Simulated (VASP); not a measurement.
# Cu8NO6 (a cell with a defect) in VASP: relaxation of the atoms with PBEsol

Aim: the relaxation of the atoms of Cu8NO6 (a cell with a defect) with PBEsol.

Program: VASP 6.6.1. These are calculated values, not measurements. Logs are shortened: lines on timing, memory, paths and dates and some standing lists are left out, and cuts for length are marked.

## Step 1: The cell of the first run

The cell holds a defect, 15 atoms: a = 5.818 Å, b = 5.818 Å, c = 5.126 Å, α = 97.20°, β = 97.20°, γ = 72.97°.

## Step 2: Relaxation of the atoms, PBEsol

Contents of INCAR:

```
SYSTEM = Cu8NO6
ALGO = Normal
EDIFF = 1E-7
EDIFFG = -0.03
ENCUT = 520
GGA = PS
GGA_COMPAT = .False.
IBRION = 2
ISIF = 2
ISMEAR = 0
LASPH = .True.
LCHARG = .False.
LREAL = .False.
LWAVE = .False.
NELECT = 130.0
NELM = 120
NELMIN = 4
NSW = 80
PREC = Accurate
SIGMA = 0.02
```

Contents of KPOINTS:

```
k-points
0
Gamma
  2 2 2
  0 0 0
```

Contents of POSCAR:

```
Cu8NO6
1.0
    4.6776000000     -3.4593000000      0.0000000000
    4.6776000000      3.4593000000      0.0000000000
   -0.7988080000      0.0000000000      5.0637810000
Cu O N
8 6 1
Direct
    0.0064334000      0.2511470000     -0.0080858000
    0.2539063000     -0.0045067000      0.5062174000
   -0.0016624000      0.7545379000      0.0088983000
    0.2409963000      0.4987987000      0.5059306000
    0.4979784000      0.2470876000      0.0051044000
    0.7530767000      0.0035799000      0.4919610000
    0.5072180000      0.7505043000     -0.0002167000
    0.7549157000      0.4986206000      0.4997141000
    0.2681570000      0.2278189000      0.2450166000
    0.2293075000      0.2783423000      0.7490443000
    0.7762506000      0.2212102000      0.2533470000
    0.7203760000      0.2770266000      0.7501561000
    0.7722948000      0.7306521000      0.2624111000
    0.7201724000      0.7808185000      0.7501171000
    0.2291007000      0.7804963000      0.7564150000
```

Potentials or basis: VASP PAW PBE potentials, release 64 (Cu, O, N).

The run is started by

```sh
> cat potpaw_PBE.64/Cu/POTCAR potpaw_PBE.64/O/POTCAR potpaw_PBE.64/N/POTCAR > POTCAR
> mpirun -np 1 vasp_std > vasp.out
```

OUTCAR:

```text
SYSTEM = Cu8NO6
   EDIFF = 1E-7
   EDIFFG = -0.03
   ENCUT = 520
   GGA = PS
   IBRION = 2
   ISIF = 2
   ISMEAR = 0
   LASPH = .True.
   LREAL = .False.
   NELECT = 130.0
   NELM = 120
   NELMIN = 4
   NSW = 80
   PREC = Accurate

 ion  position               nearest neighbor table
   1  0.006  0.251  0.992-   9 1.86  12 1.93  10 1.96  11 2.07
   2  0.254  0.995  0.506-  10 1.92  15 1.95   9 2.04
   3  0.998  0.755  0.009-  14 1.94  13 2.00  15 2.03
   4  0.241  0.499  0.506-  10 1.92   9 1.92  15 1.94
   5  0.498  0.247  0.005-  10 1.89  11 1.91   9 1.96  12 2.01
   6  0.753  0.004  0.492-  13 1.84  11 1.91  12 1.92  14 2.03
   7  0.507  0.751  1.000-  15 1.89  13 1.90  14 1.95
   8  0.755  0.499  0.500-  11 1.90  14 1.93  13 1.96  12 2.00
   9  0.268  0.228  0.245-   1 1.86   4 1.92   5 1.96   2 2.04
  10  0.229  0.278  0.749-   5 1.89   2 1.92   4 1.92   1 1.96
  11  0.776  0.221  0.253-   8 1.90   6 1.91   5 1.91   1 2.07
  12  0.720  0.277  0.750-   6 1.92   1 1.93   8 2.00   5 2.01
  13  0.772  0.731  0.262-   6 1.84   7 1.90   8 1.96   3 2.00
  14  0.720  0.781  0.750-   8 1.93   3 1.94   7 1.95   6 2.03
  15  0.229  0.780  0.756-   7 1.89   4 1.94   2 1.95   3 2.03

  LATTYP: Found a base centered monoclinic cell.
 ALAT       =     9.3552000000
 B/A-ratio  =     0.7395459210
 C/A-ratio  =     0.5479732704
 COS(beta)  =    -0.1558224235

  Lattice vectors:

 A1 = (   4.6776000000,  -3.4593000000,   0.0000000000)
 A2 = (   4.6776000000,   3.4593000000,   0.0000000000)
 A3 = (  -0.7988080000,   0.0000000000,   5.0637810000)

Analysis of symmetry for initial positions (statically):
=====================================================================
 Subroutine PRICEL returns:
 Original cell was already a primitive cell.

 Routine SETGRP: Setting up the symmetry group for a
 base centered monoclinic supercell.

 Subroutine GETGRP returns: Found  1 space group operations
 (whereof  1 operations were pure point group operations)
 out of a pool of  4 trial point group operations.

The static configuration has the point symmetry C_1 .

Analysis of symmetry for dynamics (positions and initial velocities):
=====================================================================
 Subroutine PRICEL returns:
 Original cell was already a primitive cell.

[... 135 lines left out ...]
     AMIX     =   0.40;   BMIX     =  1.00
     AMIX_MAG =   1.60;   BMIX_MAG =  1.00
  volume/ion in A,a.u.               =      10.93        73.73
  Fermi-wavevector in a.u.,A,eV,Ry     =   1.515481  2.863844 31.248271  2.296683
  Thomas-Fermi vector in A             =   2.624999
   LORBIT       =      0    0 simple, 1 ext, 2 COOP (PROOUT), +10 PAW based schemes
   GGA     = PS    functional components
   LHFCALC =     F    Hartree Fock is set to
   AEXX    =    0.0000 exact exchange contribution
   IVDW    =     0    specifies the selected vdW correction
   LEPSILON=     F    determine dielectric tensor
   LRPA    =     F    only Hartree local field effects (RPA)
 conjugate gradient relaxation of ions
 non-spin polarized calculation
 Gauss-broadening in eV      SIGMA  =   0.02
  energy-cutoff  :      520.00
  volume of cell :      163.88
 maximum number of plane-waves:      4432
 NGX is ok and might be reduce to    48
   NGX = 21   NGY = 21   NGZ = 19

--------------------------------------- Ionic step        1  -------------------------------------------

 number of electron     130.0000020 magnetization

 Free energy of the ion-electron system (eV)
  ---------------------------------------------------
  ext. energy  EPLUGINS =         0.00000000
  ---------------------------------------------------
  free energy    TOTEN  =       -73.56624504 eV

  energy without entropy =      -73.56624025  energy(sigma->0) =      -73.56624265

------------------------ aborting loop because EDIFF is reached ----------------------------------------

  FORCE on cell =-STRESS in cart. coord.  units (eV):
  Direction    XX          YY          ZZ          XY          YZ          ZX
  --------------------------------------------------------------------------------------
  -------------------------------------------------------------------------------------
  Total        7.1601387     11.3188067      8.8549874      0.0385189     -0.2675398      2.5005509
  in kB       70.0028623    110.6611065     86.5729687      0.3765891     -2.6156691     24.4472526
  external PRESSURE =      89.0789791 kB  Pullay stress =       0.0000000 kB
[... 128 lines left out ...]
  FREE ENERGIE OF THE ION-ELECTRON SYSTEM (eV)
  ---------------------------------------------------
  free  energy   TOTEN  =       -73.9847070982 eV

  energy  without entropy=      -73.9846447559  energy(sigma->0) =      -73.98467593

[... ionic steps 4 to 17 ...]

--------------------------------------- Ionic step       18  -------------------------------------------

 number of electron     130.0000047 magnetization

------------------------ aborting loop because EDIFF is reached ----------------------------------------
[... 93 lines left out ...]
--------------------------------------- Ionic step       20  -------------------------------------------

 number of electron     130.0000047 magnetization

 Free energy of the ion-electron system (eV)
  ---------------------------------------------------
  ext. energy  EPLUGINS =         0.00000000
  ---------------------------------------------------
  free energy    TOTEN  =       -74.13245308 eV

  energy without entropy =      -74.13242900  energy(sigma->0) =      -74.13244104

 E-fermi :   5.3915     XC(G=0): -11.9301

 val. band max:        5.3478643700   @ k =   0.0000   0.0000   0.5000
 cond. band min:       5.4351677651   @ k =   0.5000   0.5000   0.5000
 fundamental gap:      0.0873033951
 Fermi energy:         5.3915160674

 k-point     1 :       0.0000    0.0000    0.0000
  band No.  band energies     occupation
      1     -14.4838      2.00000
      2     -13.7645      2.00000
      3     -13.5579      2.00000
      4     -13.2067      2.00000
      5     -12.9294      2.00000
      6     -12.8976      2.00000
[... 629 lines left out ...]
     76      11.3148      0.00000
     77      12.9737      0.00000
 [bands above 77 left out]

------------------------ aborting loop because EDIFF is reached ----------------------------------------

  FORCE on cell =-STRESS in cart. coord.  units (eV):
  Direction    XX          YY          ZZ          XY          YZ          ZX
  --------------------------------------------------------------------------------------
  -------------------------------------------------------------------------------------
  Total        5.2362812      9.5037886      6.8104595      0.0006640     -0.0389015      2.1782173
  in kB       51.1937950     92.9161340     66.5841376      0.0064917     -0.3803301     21.2958789
  external PRESSURE =      70.2313555 kB  Pullay stress =       0.0000000 kB
[... 30 lines left out ...]
  FREE ENERGIE OF THE ION-ELECTRON SYSTEM (eV)
  ---------------------------------------------------
  free  energy   TOTEN  =       -74.1324530762 eV

  energy  without entropy=      -74.1324290017  energy(sigma->0) =      -74.13244104

 reached required accuracy - stopping structural energy minimisation
```

OSZICAR:

```text
N       E                     dE             d eps       ncg     rms          rms(c)
DAV:   1     0.172179030014E+04    0.17218E+04   -0.55927E+04  1254   0.263E+03
DAV:   2     0.346825480752E+03   -0.13750E+04   -0.13037E+04  1248   0.635E+02
DAV:   3    -0.331454204602E+02   -0.37997E+03   -0.35527E+03  1516   0.316E+02
DAV:   4    -0.929605993349E+02   -0.59815E+02   -0.56724E+02  1924   0.131E+02
[... 282 lines left out ...]
DAV:   7    -0.741324540005E+02    0.52930E-06   -0.37209E-05  1976   0.135E-01    0.970E-03
DAV:   8    -0.741324535151E+02    0.48541E-06   -0.70317E-06  1914   0.557E-02    0.709E-03
DAV:   9    -0.741324531757E+02    0.33943E-06   -0.25268E-06  1616   0.398E-02    0.408E-03
DAV:  10    -0.741324530876E+02    0.88063E-07   -0.10323E-06  1674   0.212E-02    0.250E-03
DAV:  11    -0.741324530762E+02    0.11411E-07   -0.53899E-07  1048   0.205E-02
  20 F= -.74132453E+02 E0= -.74132441E+02  d E =-.527470E-03
```

Wall time 75 min (1 thread of Intel Xeon 8259CL, shared host); peak memory 0.34 GiB.

What came out:

```yaml
Free_energy: -74.1325 eV
Energy_gained_by_relaxing: 37.7 meV/atom
Ionic_steps: 20
Largest_force_after_relaxing: 0.026 eV/Å
```

Forces in eV/Å, atoms in the order of the input:
```
Cu  -0.007 -0.003  0.000
Cu  -0.001  0.004 -0.005
Cu   0.014  0.000  0.007
Cu  -0.007 -0.006  0.002
Cu   0.006 -0.007 -0.019
Cu  -0.001 -0.005 -0.013
Cu   0.002 -0.024  0.010
Cu   0.001  0.001  0.003
O   -0.006  0.006  0.000
O   -0.009  0.004 -0.021
O    0.003  0.019  0.001
O    0.002  0.020 -0.004
O    0.018  0.005  0.008
O   -0.002 -0.001  0.025
N   -0.013 -0.012  0.005
```

Step by step:
```csv
step,energy change (eV),largest force (eV/Å),pressure (GPa)
1,0.0000,1.7442,8.91
2,-0.4144,0.7230,7.29
3,-0.4185,0.8580,7.24
4,-0.5119,0.2921,6.57
5,-0.5188,0.3166,6.40
6,-0.5378,0.1630,6.21
7,-0.5382,0.1818,6.20
8,-0.5479,0.1141,6.29
9,-0.5511,0.1897,6.39
10,-0.5579,0.0924,6.54
11,-0.5584,0.1035,6.61
12,-0.5610,0.0879,6.74
13,-0.5610,0.1015,6.75
14,-0.5626,0.0694,6.85
15,-0.5627,0.0957,6.87
16,-0.5642,0.0489,6.92
17,-0.5649,0.0497,6.98
18,-0.5657,0.0403,7.02
19,-0.5657,0.0541,7.01
20,-0.5662,0.0263,7.02
```

Final structure:
```cif
data_structure
_symmetry_space_group_name_H-M 'P 1'
_symmetry_Int_Tables_number 1
_cell_length_a 5.8178
_cell_length_b 5.8178
_cell_length_c 5.1264
_cell_angle_alpha 97.197
_cell_angle_beta 97.197
_cell_angle_gamma 72.969
_cell_volume 163.88
loop_
_atom_site_label
_atom_site_type_symbol
_atom_site_fract_x
_atom_site_fract_y
_atom_site_fract_z
_atom_site_occupancy
Cu1 Cu 0.00095 0.24142 0.00519 1
Cu2 Cu 0.24967 0.97796 0.50655 1
Cu3 Cu 0.02350 0.75152 0.99634 1
Cu4 Cu 0.24831 0.50593 0.50945 1
Cu5 Cu 0.49088 0.26342 0.00888 1
Cu6 Cu 0.76057 0.00077 0.49862 1
Cu7 Cu 0.49514 0.75435 0.99353 1
Cu8 Cu 0.73821 0.51072 0.49524 1
O1 O 0.27180 0.21819 0.26701 1
O2 O 0.21673 0.27600 0.76239 1
O3 O 0.77180 0.22990 0.25200 1
O4 O 0.72250 0.27915 0.75218 1
O5 O 0.78284 0.72993 0.23628 1
O6 O 0.72562 0.78529 0.74101 1
N1 N 0.23000 0.77159 0.75135 1
```

Caveat: the k points lie up to 0.62 Å⁻¹ apart, too coarse for converged energies and pressures of a metal; the cell carries a net charge on a neutralising background, which shifts energy and pressure; the cell is charged against a uniform background, so pressure and absolute levels hang on convention; the PAW data sets were made with another functional, which shifts forces and pressure a little.
